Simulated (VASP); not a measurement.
# P (P2_1) in VASP: single point with PBE

Aim: the single point of P with PBE.

All numbers are computed with VASP 6.6.1; they aren't measurements. Logs are shortened: lines on timing, memory, paths and dates and some standing lists are left out, and cuts for length are marked.

## Step 1: The cell of the first run

It takes space group P2_1 (No. 4, monoclinic). The conventional cell has a = 4.679 Å, b = 12.880 Å, c = 4.680 Å, α = 90.00°, β = 95.40°, γ = 90.00°. P (site symmetry 1) has 3 P at 2.16 to 2.41 Å within 2.9 Å. P (site symmetry 1) has 3 P at 2.16 to 2.42 Å within 2.9 Å. P (site symmetry 1) has 3 P at 2.17 to 2.42 Å within 2.9 Å. Within 2.9 Å of P (site symmetry 1) lie 3 P at 2.17 to 2.40 Å. P (site symmetry 1) has 5 P at 2.24 to 2.76 Å within 3.0 Å. P (site symmetry 1) has 5 P at 2.22 to 2.76 Å within 2.9 Å.

## Step 2: Single point, PBE

INCAR

```
ALGO = Normal ; EDIFF = 1E-7
ENCUT = 520 ; GGA = PE
ISIF = 2 ; ISMEAR = 0
LASPH = T ; LCHARG = F
LREAL = F ; LWAVE = F
NBANDS = 42 ; NELM = 80
PREC = Accurate ; SIGMA = 0.1
```

KPOINTS

```
k-points
0
Gamma
  4 2 4
```

POSCAR

```
P
1.0
    4.6793099552      0.0000000000      0.0000000000
    0.0000000000     12.8795513527      0.0000000000
   -0.4400168801      0.0000000000      4.6589432613
P
12
Direct
    0.5514355323      0.8824767434      0.1115286557
    0.1339726821      0.3811384016      0.1985804510
    0.8660273179      0.8811384016      0.8014195490
    0.4485644677      0.3824767434      0.8884713443
    0.8598517748      0.6182357510      0.2991971741
    0.4516534944      0.1179831230      0.3864436000
    0.5483465056      0.6179831230      0.6135564000
    0.1401482252      0.1182357510      0.7008028259
    0.8023617071      0.9994239605      0.4487907616
    0.1976382929      0.4994239605      0.5512092384
    0.2011193146      0.0012648477      0.0503890324
    0.7988806854      0.5012648477      0.9496109676
```

Potentials or basis: VASP PAW PBE potentials, release 64 (P).

Launch:

```sh
$ cat potpaw_PBE.64/P/POTCAR > POTCAR
$ mpirun -np 1 vasp_std > vasp.out
```

OUTCAR:

```text
EDIFF = 1E-7
   ENCUT = 520
   GGA = PE
   ISIF = 2
   ISMEAR = 0
   LASPH = T
   LREAL = F
   NELM = 80
   PREC = Accurate

 ion  position               nearest neighbor table
   1  0.551  0.882  0.112-   3 2.16  11 2.24   9 2.41
   2  0.134  0.381  0.199-   4 2.16  10 2.25  12 2.42
   3  0.866  0.881  0.801-   1 2.16   9 2.25  11 2.42
   4  0.449  0.382  0.888-   2 2.16  12 2.24  10 2.41
   5  0.860  0.618  0.299-   7 2.17  12 2.22  10 2.42
   6  0.452  0.118  0.386-   8 2.17   9 2.24  11 2.40
   7  0.548  0.618  0.614-   5 2.17  10 2.24  12 2.40
   8  0.140  0.118  0.701-   6 2.17  11 2.22   9 2.42
   9  0.802  0.999  0.449-   6 2.24   3 2.25   1 2.41   8 2.42  11 2.76
  10  0.198  0.499  0.551-   7 2.24   2 2.25   4 2.41   5 2.42  12 2.76
  11  0.201  0.001  0.050-   8 2.22   1 2.24   6 2.40   3 2.42   9 2.76
  12  0.799  0.501  0.950-   5 2.22   4 2.24   7 2.40   2 2.42  10 2.76

  LATTYP: Found a simple monoclinic cell.
 ALAT       =     4.6793099552
 B/A-ratio  =     2.7524467231
 C/A-ratio  =     1.0000782194
 COS(beta)  =    -0.0940272111

  Lattice vectors:

 A1 = (   4.6793099552,   0.0000000000,   0.0000000000)
 A2 = (   0.0000000000,  12.8795513527,   0.0000000000)
 A3 = (  -0.4400168801,   0.0000000000,   4.6589432613)

Analysis of symmetry for initial positions (statically):
=====================================================================
 Subroutine PRICEL returns:
 Original cell was already a primitive cell.

 Routine SETGRP: Setting up the symmetry group for a
 simple monoclinic supercell.

 Subroutine GETGRP returns: Found  2 space group operations
 (whereof  1 operations were pure point group operations)
 out of a pool of  4 trial point group operations.

The static configuration has the point symmetry C_1 .
 The point group associated with its full space group is C_2 .

Analysis of symmetry for dynamics (positions and initial velocities):
=====================================================================
 Subroutine PRICEL returns:
 Original cell was already a primitive cell.

 Routine SETGRP: Setting up the symmetry group for a
 simple monoclinic supercell.

 Subroutine GETGRP returns: Found  2 space group operations
 (whereof  1 operations were pure point group operations)
 out of a pool of  4 trial point group operations.

The dynamic configuration has the point symmetry C_1 .
 The point group associated with its full space group is C_2 .

 Subroutine INISYM returns: Found  2 space group operations
 (whereof  1 operations are pure point group operations),
 and found     1 'primitive' translations

----------------------------------------------------------------------------------------

                                     Primitive cell

  volume of cell :     280.7825

  direct lattice vectors                    reciprocal lattice vectors
     4.679309955  0.000000000  0.000000000     0.213706724  0.000000000  0.020183668
     0.000000000 12.879551353  0.000000000     0.000000000  0.077642456  0.000000000
    -0.440016880  0.000000000  4.658943261     0.000000000  0.000000000  0.214640948

  length of vectors
     4.679309955 12.879551353  4.679675968     0.214657737  0.077642456  0.214640948

  position of ions in fractional coordinates (direct lattice)
     0.551435532  0.882476743  0.111528656
     0.133972682  0.381138402  0.198580451
     0.866027318  0.881138402  0.801419549
     0.448564468  0.382476743  0.888471344
     0.859851775  0.618235751  0.299197174
     0.451653494  0.117983123  0.386443600
     0.548346506  0.617983123  0.613556400
     0.140148225  0.118235751  0.700802826
     0.802361707  0.999423961  0.448790762
     0.197638293  0.499423961  0.551209238
     0.201119315  0.001264848  0.050389032
     0.798880685  0.501264848  0.949610968

  ion indices of the primitive-cell ions
   primitive index   ion index
                 1           1
                 2           2
                 3           3
                 4           4
                 5           5
                 6           6
                 7           7
                 8           8
                 9           9
                10          10
                11          11
                12          12

----------------------------------------------------------------------------------------

 KPOINTS: k-points

Automatic generation of k-mesh.
 Grid dimensions read from file:
 generate k-points for:    4    2    4

 Generating k-lattice:

  Cartesian coordinates                     Fractional coordinates (reciprocal lattice)
     0.053426681  0.000000000  0.005045917     0.250000000  0.000000000 -0.000000000
     0.000000000  0.038821228  0.000000000     0.000000000  0.500000000  0.000000000
     0.000000000  0.000000000  0.053660237     0.000000000  0.000000000  0.250000000

  Length of vectors
     0.053664434  0.038821228  0.053660237

  Shift w.r.t. Gamma in fractional coordinates (k-lattice)
     0.000000000  0.000000000  0.000000000

 Subroutine IBZKPT returns following result:
 ===========================================

 Found     20 irreducible k-points:

 Following reciprocal coordinates:
            Coordinates               Weight
  0.000000  0.000000  0.000000      1.000000
  0.250000  0.000000  0.000000      2.000000
  0.500000  0.000000  0.000000      1.000000
  0.000000  0.500000  0.000000      1.000000
  0.250000  0.500000  0.000000      2.000000
  0.500000  0.500000  0.000000      1.000000
[... 12 lines left out ...]
  0.250000  0.500000  0.500000      2.000000
  0.500000  0.500000  0.500000      1.000000
   k-points           NKPTS =     20   k-points in BZ     NKDIM =     20   number of bands    NBANDS=     42
   number of dos      NEDOS =    301   number of ions     NIONS =     12
   total plane-waves  NPLWV = 124416
   dimension x,y,z NGX =    36 NGY =   96 NGZ =   36
   dimension x,y,z NGXF=    72 NGYF=  192 NGZF=   72
   ions per type =              12
   NGX,Y,Z   is equivalent  to a cutoff of  12.79, 12.39, 12.79 a.u.
   NGXF,Y,Z  is equivalent  to a cutoff of  25.58, 24.78, 25.58 a.u.
 SYSTEM =  unknown system
   PREC   = accura    normal or accurate (medium, high low for compatibility)
   ISTART =      0    job   : 0-new  1-cont  2-samecut
   ICHARG =      2    charge: 1-file 2-atom 10-const
   ISPIN  =      1    spin polarized calculation?
   LNONCOLLINEAR =      F non collinear calculations
   LSORBIT =      F    spin-orbit coupling
   LASPH  =      T    aspherical Exc in radial PAW
   ENCUT  =  520.0 eV  38.22 Ry    6.18 a.u.   8.70 23.95  8.70*2*pi/ulx,y,z
   NELM   =     80;   NELMIN=  2; NELMDL= -5     # of ELM steps
   EDIFF  = 0.1E-06   stopping-criterion for ELM
   LREAL  =      F    real-space projection
   EDIFFG = 0.1E-05   stopping-criterion for IOM
   NSW    =      0    number of steps for IOM
   IBRION =     -1    ionic relax: 0-MD 1-quasi-New 2-CG
   NFREE  =      0    steps in history (QN), initial steepest desc. (CG)
   ISIF   =      2    stress and relaxation
   ISYM   =      2    0-nonsym 1-usesym 2-fastsym
   POTIM  = 0.5000    time-step for ionic-motion
   TEBEG  =    0.0;   TEEND  =   0.0 temperature during run
   PSTRESS=    0.0 pullay stress
   NELECT =      60.0000    total number of electrons
   NUPDOWN=      -1.0000    fix difference up-down
   EMIN   =  10.00;   EMAX   =-10.00  energy-range for DOS
   EFERMI =   0.00;   METHOD = LEGACY
   ISMEAR =     0;   SIGMA  =   0.10  broadening in eV -4-tet -1-fermi 0-gaus
   EFERMI_NEDOS =   21; number of points for ismear=-14 and -15
   IALGO  =     38    algorithm
   IMIX   =      4    mixing-type and parameters
     AMIX     =   0.40;   BMIX     =  1.00
     AMIX_MAG =   1.60;   BMIX_MAG =  1.00
  volume/ion in A,a.u.               =      23.40       157.90
  Fermi-wavevector in a.u.,A,eV,Ry     =   0.978743  1.849556 13.033531  0.957938
  Thomas-Fermi vector in A             =   2.109542
   LORBIT       =      0    0 simple, 1 ext, 2 COOP (PROOUT), +10 PAW based schemes
   GGA     = PE    functional components
   LHFCALC =     F    Hartree Fock is set to
   AEXX    =    0.0000 exact exchange contribution
   IVDW    =     0    specifies the selected vdW correction
   LEPSILON=     F    determine dielectric tensor
   LRPA    =     F    only Hartree local field effects (RPA)
 non-spin polarized calculation
 Gauss-broadening in eV      SIGMA  =   0.10
  energy-cutoff  :      520.00
  volume of cell :      280.78
 maximum number of plane-waves:      7593
 NGX is ok and might be reduce to    36

 number of electron      59.9999997 magnetization

 Free energy of the ion-electron system (eV)
  ---------------------------------------------------
  ext. energy  EPLUGINS =         0.00000000
  ---------------------------------------------------
  free energy    TOTEN  =       -62.14481331 eV

  energy without entropy =      -62.14481314  energy(sigma->0) =      -62.14481322

 E-fermi :   4.2071     XC(G=0):  -8.6358

 val. band max:        3.8921035063   @ k =   0.5000   0.0000   0.0000
 cond. band min:       4.5337377252   @ k =   0.2500   0.0000   0.0000
 fundamental gap:      0.6416342189
 Fermi energy:         4.2070623358

 k-point     1 :       0.0000    0.0000    0.0000
  band No.  band energies     occupation
      1     -10.9174      2.00000
      2     -10.8683      2.00000
      3      -8.4849      2.00000
      4      -8.2904      2.00000
      5      -6.4890      2.00000
      6      -6.4875      2.00000
[... 34 lines left out ...]
     41       7.0060      0.00000
     42       7.0588      0.00000
[... 814 lines left out ...]
      2      -9.3591      2.00000
      3      -8.3824      2.00000
      4      -8.3824      2.00000
      5      -7.9234      2.00000
      6      -7.9234      2.00000
[... 34 lines left out ...]
     41       8.2889      0.00000
     42       8.2971      0.00000

------------------------ aborting loop because EDIFF is reached ----------------------------------------

  FORCE on cell =-STRESS in cart. coord.  units (eV):
  Direction    XX          YY          ZZ          XY          YZ          ZX
  --------------------------------------------------------------------------------------
  -------------------------------------------------------------------------------------
  Total       -0.4898933     -0.4550595     -0.2951438      0.0000000      0.0000000      0.0664631
  in kB       -2.7953879     -2.5966223     -1.6841246      0.0000000      0.0000000      0.3792464
  external PRESSURE =      -2.3587116 kB  Pullay stress =       0.0000000 kB

 VOLUME and BASIS-vectors are now :
 -----------------------------------------------------------------------------
  energy-cutoff  :      520.00
  volume of cell :      280.78
      direct lattice vectors                 reciprocal lattice vectors
     4.679309955  0.000000000  0.000000000     0.213706724  0.000000000  0.020183668
     0.000000000 12.879551353  0.000000000     0.000000000  0.077642456  0.000000000
    -0.440016880  0.000000000  4.658943261     0.000000000  0.000000000  0.214640948

 POSITION                                       TOTAL-FORCE (eV/Angst)
 -----------------------------------------------------------------------------------
      2.53126     11.36590      0.51961        -0.001748      0.032235     -0.007792
      0.53952      4.90889      0.92518         0.046179      0.095569      0.026838
      3.69977     11.34867      3.73377        -0.046179      0.095569     -0.026838
      1.70803      4.92613      4.13934         0.001748      0.032235      0.007792
      3.89186      7.96260      1.39394         0.042798      0.042759      0.129687
      1.94338      1.51957      1.80042         0.047446     -0.069093      0.081223
      2.29591      7.95935      2.85852        -0.047446     -0.069093     -0.081223
      0.34743      1.52282      3.26500        -0.042798      0.042759     -0.129687
      3.55702     12.87213      2.09089        -0.012128     -0.005960      0.042569
      0.68227      6.43236      2.56805         0.012128     -0.005960     -0.042569
      0.91893      0.01629      0.23476         0.053389     -0.095510      0.040339
      3.32037      6.45607      4.42418        -0.053389     -0.095510     -0.040339
 -----------------------------------------------------------------------------------
    total drift:                               -0.000000     -0.000001      0.000000

  FREE ENERGIE OF THE ION-ELECTRON SYSTEM (eV)
  ---------------------------------------------------
  free  energy   TOTEN  =       -62.1448133131 eV

  energy  without entropy=      -62.1448131362  energy(sigma->0) =      -62.14481322
```

Run time: 2.5 min. Hardware: 1 thread of Intel Xeon 8481C, shared host; peak memory 0.41 GiB.

Results:

| Quantity | Value |
| --- | --- |
| Free energy | -62.1448 eV |
| Pressure | -0.2 GPa |
| Largest force | 0.143 eV/Å |
| Band gap on the k mesh | 0.64 eV (least direct gap 0.67 eV) |

Forces in eV/Å, atoms in the order of the input:
```
P   -0.002  0.032 -0.008
P    0.046  0.096  0.027
P   -0.046  0.096 -0.027
P    0.002  0.032  0.008
P    0.043  0.043  0.130
P    0.047 -0.069  0.081
P   -0.047 -0.069 -0.081
P   -0.043  0.043 -0.130
P   -0.012 -0.006  0.043
P    0.012 -0.006 -0.043
P    0.053 -0.096  0.040
P   -0.053 -0.096 -0.040
```

Stress tensor (GPa, compression positive):
```
-0.28  0.00  0.04
 0.00 -0.26  0.00
 0.04  0.00 -0.17
```

Caveat: this functional lacks dispersion, which binds layers or chains, so the pressure and a relaxed spacing across them are unreliable. A k mesh can miss the band edges.
